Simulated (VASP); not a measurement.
## CdGeAs2: single point with r2SCAN

The system is CdGeAs2.

```
CELL_PARAMETERS angstrom
-2.96020 2.96020 5.59539
2.96020 -2.96020 5.59539
2.96020 2.96020 -5.59539
ATOMIC_POSITIONS crystal
Cd 0.25000 0.75000 0.50000
Cd 0.50000 0.50000 0.00000
Ge 0.00000 0.00000 0.00000
Ge 0.75000 0.25000 0.50000
As 0.87500 0.34679 0.97179
As 0.65321 0.62500 0.52821
As 0.37500 0.90321 0.02821
As 0.09679 0.12500 0.47179
```

This cell differs from its parent crystal: strain -1.0%.

| Property | Result |
| --- | --- |
| Program | VASP 6.6.1 |
| Task | single point |
| Functional | r2SCAN |
| Potentials or basis | VASP PAW PBE potentials, release 64 (Cd, Ge_d, As) |
| Cutoff | 520 eV |
| k mesh | 6 × 6 × 6 |
| Occupations | fermi-dirac, width 0.02 eV |
| Spin | no spin polarisation |

| Quantity | Value |
| --- | --- |
| Pressure | 2.1 GPa |
| Largest force | 0.010 eV/Å |
| Band gap on the k mesh | 0.26 eV |

Forces on the atoms (eV/Å):
```
Cd   0.000  0.000  0.000
Cd   0.000  0.000  0.000
Ge   0.000  0.000  0.000
Ge   0.000  0.000  0.000
As  -0.010  0.000  0.000
As   0.000  0.010  0.000
As   0.010  0.000  0.000
As   0.000 -0.010  0.000
```

Stress tensor (GPa, compression positive):
```
2.17 0.00 0.00
0.00 2.17 0.00
0.00 0.00 2.07
```

Levels at points of the mesh, in eV from the valence-band top:
| k point | band 33 | band 34 | band 35 | band 36 | band 37 | band 38 | band 39 | band 40 |
| --- | --- | --- | --- | --- | --- | --- | --- | --- |
| (0.00, 0.00, 0.00) | -2.38 | -0.23 | -0.23 | 0.00 | 0.26 | 1.45 | 1.92 | 3.12 |
| (0.50, 0.00, 0.00) | -2.29 | -1.72 | -1.40 | -0.80 | 2.05 | 2.26 | 2.89 | 3.76 |
| (0.50, 0.50, 0.00) | -1.24 | -1.24 | -0.71 | -0.71 | 0.95 | 0.95 | 2.77 | 2.77 |
| (0.50, 0.50, 0.50) | -2.06 | -2.06 | -1.17 | -1.17 | 1.56 | 1.56 | 1.80 | 1.80 |

It took 28 min on 1 thread of Oxide Virtual Turin-like Processor, on a shared host, peak memory 0.56 GiB.

Caveat: the cell differs from its parent crystal (strain -1.0%); semilocal functionals underestimate gaps, and a narrow one can read as zero; the PAW data sets were made with another functional, which shifts forces and pressure a little.
